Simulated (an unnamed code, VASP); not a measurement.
Two plane-wave programs on CO2

File INCAR:

```
ALGO     = Normal         # electronic algorithm
EDIFF    = 1E-7           # SCF threshold, eV
ENCUT    = 520            # plane-wave cutoff, eV
GGA      = PE             # functional
ISIF     = 2              # what is computed and relaxed
ISMEAR   = 0              # smearing method
LASPH    = T              # aspherical terms in the spheres
LCHARG   = F              # write CHGCAR
LREAL    = F              # projectors in reciprocal space
LWAVE    = F              # write WAVECAR
NBANDS   = 44             # bands
NELM     = 60             # most SCF steps
PREC     = Accurate       # precision mode
SIGMA    = 0.05           # smearing width, eV
```

KPOINTS

```
k-points
0
Gamma
  4 4 4
```

File POSCAR:

```
CO2
1.0
    6.3864670220      0.0000000000      0.0000000000
    0.0000000000      6.3864670220      0.0000000000
    0.0000000000      0.0000000000      5.7989120559
C O
4 8
Direct
    0.0000000000      0.0000000000      0.0000000000
    0.5000000000      0.0000000000      0.5000000000
    0.5000000000      0.5000000000      0.0000000000
    0.0000000000      0.5000000000      0.5000000000
    0.1114834447      0.1114834447      0.1114834447
    0.3885165553      0.8885165553      0.6114834447
    0.6114834447      0.3885165553      0.8885165553
    0.8885165553      0.6114834447      0.3885165553
    0.8885165553      0.8885165553      0.8885165553
    0.6114834447      0.1114834447      0.3885165553
    0.3885165553      0.6114834447      0.1114834447
    0.1114834447      0.3885165553      0.6114834447
```

Input for the unnamed code:

```yaml
crystal:
  lattice:
    - [6.386467022, 0.0, 0.0]
    - [0.0, 6.386467022, 0.0]
    - [0.0, 0.0, 5.7989120559]
  atoms:
    - { symbol: C, position: [0.0, 0.0, 0.0] }
    - { symbol: C, position: [0.5, 0.0, 0.5] }
    - { symbol: C, position: [0.5, 0.5, 0.0] }
    - { symbol: C, position: [0.0, 0.5, 0.5] }
    - { symbol: O, position: [0.1114834447, 0.1114834447, 0.1114834447] }
    - { symbol: O, position: [0.3885165553, 0.8885165553, 0.6114834447] }
    - { symbol: O, position: [0.6114834447, 0.3885165553, 0.8885165553] }
    - { symbol: O, position: [0.8885165553, 0.6114834447, 0.3885165553] }
    - { symbol: O, position: [0.8885165553, 0.8885165553, 0.8885165553] }
    - { symbol: O, position: [0.6114834447, 0.1114834447, 0.3885165553] }
    - { symbol: O, position: [0.3885165553, 0.6114834447, 0.1114834447] }
    - { symbol: O, position: [0.1114834447, 0.3885165553, 0.6114834447] }
basis:
  ecutwfc: 520.0
kpoints:
  mp_grid: { grid: [4, 4, 4] }
hamiltonian:
  xc: pbe
scf:
  occupations: { method: gaussian, width: 0.05 }
output:
  forces: true
  stress: true
  eigenvalues: true
```

Alike in both runs: task single point; functional PBE; k mesh 4 × 4 × 4; occupations gaussian, width 0.05 eV; no spin polarisation.

```csv
,VASP,unnamed code
version,VASP 6.6.1,unnamed code
potentials or method,"VASP PAW PBE potentials, release 64 (C, O)","scalar-relativistic, plane waves, PAW"
plane-wave cutoff (eV),520,520
valence electrons in the cell,64,64
```

The unnamed code gave:

| Quantity | Value |
| --- | --- |
| gap on the k mesh at the Fermi level (eV) | 6.36 |
| least direct gap on the mesh (eV) | 6.36 |
| pressure (GPa) | -5.4 |
| traceless stress, the component that is largest in VASP (GPa) | 0.82 |
| rms of the force components (eV/Å) | 1.172 |

Question: Which values does VASP return?

Answer: gap on the k mesh at the Fermi level (eV): 6.35; least direct gap on the mesh (eV): 6.35; pressure (GPa): -4.5; traceless stress, the component that is largest in VASP (GPa): 0.69; rms of the force components (eV/Å): 0.924.

Atom by atom the forces differ by 0.248 eV/Å (rms over components).

Noted on VASP's run: the standard files for N, O and F lose accuracy on very short bonds.

Time and hardware:

|  | unnamed code | VASP |
| --- | --- | --- |
| wall time | 4.5 s | not given |
| run on | 2 threads | 1 core |
| processor | Intel Xeon 6975P-C (Granite Rapids) | AMD EPYC 9R45 (Zen 5) |
| launch command | `dft run input.yaml --threads 2 --pin off --max-ram 4096MiB --backend cpu --events-out ev --progress --plain --runs-dir out` | `mpirun -np 1 vasp_std > vasp.out` |

Each run was timed once on a host shared with other jobs, which can slow it. A time includes anything else that the run computed. The unnamed code was a development build. These times show the scale of the cost.
